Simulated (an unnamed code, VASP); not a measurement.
# B2AsH2: VASP beside the unnamed code

```xyz
5
Lattice="3.5527 0.0000 0.0000 0.0000 3.5527 0.0000 0.0000 0.0000 5.3596" Properties=species:S:1:pos:R:3 pbc="T T T"
B     0.0000    0.0000    1.6344
B     0.0000    0.0000    3.7252
H     1.7764    1.7764    4.3119
H     1.7764    1.7764    1.0477
As    1.7764    1.7764    2.6798
```

Alike in both runs: task relaxation of cell and atoms; functional PBE; k mesh 6 × 6 × 4; occupations gaussian, width 0.1 eV; no spin polarisation.

|  | VASP | unnamed code |
| --- | --- | --- |
| version | VASP 6.6.1 | unnamed code |
| potentials or method | VASP PAW PBE potentials, release 64 (B, H, As), cutoff 600 eV | scalar-relativistic, plane waves, PAW |
| valence electrons in the cell | 13 | 23 |

|  | VASP | unnamed code | unnamed code less VASP |
| --- | --- | --- | --- |
| gap on the k mesh at the Fermi level, each at its own relaxed structure (eV) | none | none | - |
| relaxed volume (Å³/atom) | 10.75 | 10.21 | -0.548 |
| relaxed length of the cell vector where the two differ most in proportion (Å) | 4.979 | 4.647 | -0.3324 |

A gap of «none» marks a metal or a gap that the smearing closes. One of these differences is far larger than is usual between the two programs; its cause wasn't traced. VASP's potentials hold 13 valence electrons a cell and the unnamed code's 23, so a difference there can come from the potentials and not from the codes.

Noted on VASP's run: the volume moved by over 15 %.

Run times:

- unnamed code: 81 s of wall time on 1 thread of an Intel Xeon at 2.5 GHz (Skylake/Cascade Lake), started by `dft run input.yaml --threads 1 --pin off --max-ram 2560MiB --backend cpu --events-out ev --progress --plain --runs-dir out`.

Each time is that of a single run on a host shared with other jobs, which can slow it. The unnamed code's time covers its whole relaxation, of 15 steps. The unnamed code was a development build. These times show the scale of the cost.
